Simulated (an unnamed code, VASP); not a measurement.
**Cd3O2 in VASP and in the unnamed code**

Contents of INCAR:

```
PREC = Accurate
ENCUT = 600
EDIFF = 1E-7
ISMEAR = 0
SIGMA = 0.2
LREAL = False
LASPH = True
NELM = 120
ALGO = Normal
ISIF = 3
LWAVE = False
LCHARG = False
GGA = PE
IBRION = 2
NSW = 36
EDIFFG = -0.08
GGA_COMPAT = False
NELMIN = 4
```

The input KPOINTS:

```
regular mesh
0
Gamma
  7 7 7
```

POSCAR

```
Cd3O2
1.0
   -1.6850000000      1.6850000000      7.5750000000
    1.6850000000     -1.6850000000      7.5750000000
    1.6850000000      1.6850000000     -7.5750000000
Cd O
3 2
Direct
    0.6710000000      0.6710000000      0.0000000000
    0.3290000000      0.3290000000      0.0000000000
    0.0000000000      0.0000000000      0.0000000000
    0.1710000000      0.1710000000      0.0000000000
    0.8290000000      0.8290000000      0.0000000000
```

Input for the unnamed code:

```yaml
crystal:
  lattice:
    - [-1.685, 1.685, 7.575]
    - [1.685, -1.685, 7.575]
    - [1.685, 1.685, -7.575]
  atoms:
    - { symbol: Cd, position: [0.671, 0.671, 0.0] }
    - { symbol: Cd, position: [0.329, 0.329, 0.0] }
    - { symbol: Cd, position: [0.0, 0.0, 0.0] }
    - { symbol: O, position: [0.171, 0.171, 0.0] }
    - { symbol: O, position: [0.829, 0.829, 0.0] }
basis:
  ecutwfc: 420
kpoints:
  mp_grid: { grid: [7, 7, 7] }
hamiltonian:
  xc: pbe
scf:
  occupations: { method: gaussian, width: 0.2 }
  lower_state_search: "off"
output:
  forces: true
  stress: true
  eigenvalues: true
relax:
  adjacent_minimum: "off"
  f_tol: 0.08
  max_steps: 16
  cell: { stress_tol: 0.8 }
```

Alike in both runs: task relaxation of cell and atoms; functional PBE; k mesh 7 × 7 × 7; occupations gaussian, width 0.2 eV; no spin polarisation.

```csv
,VASP,unnamed code
version,VASP 6.6.1,unnamed code
potentials or method,"VASP PAW PBE potentials, release 64 (Cd, O)","scalar-relativistic, plane waves, PAW"
plane-wave cutoff (eV),600,420
valence electrons in the cell,48,72
```

VASP gave:

- gap on the k mesh at the Fermi level, each at its own relaxed structure (eV): none
- relaxed volume (Å³/atom): 16.71
- relaxed length of the cell vector where the two differ most in proportion (Å): 8.100

Task: Estimate the unnamed code's values.

Result: gap on the k mesh at the Fermi level, each at its own relaxed structure (eV): none; relaxed volume (Å³/atom): 16.77; relaxed length of the cell vector where the two differ most in proportion (Å): 8.149.

A gap of «none» marks a metal or a gap that the smearing closes. VASP's potentials hold 48 valence electrons a cell and the unnamed code's 72, so a difference there can come from the potentials and not from the codes.

The k mesh is coarse, so the values compare programs but aren't converged.

How long it took:

- unnamed code: 40 s of wall time on 1 thread of an Arm Neoverse V2, started by `dft run input.yaml --threads 1 --pin off --max-ram 2560MiB --backend cpu --events-out ev --progress --plain --runs-dir out`.

Each time is that of a single run on a shared host, so it is rough. The unnamed code's time covers its whole relaxation, of 5 steps. The unnamed code was a development build. These times show the scale of the cost.
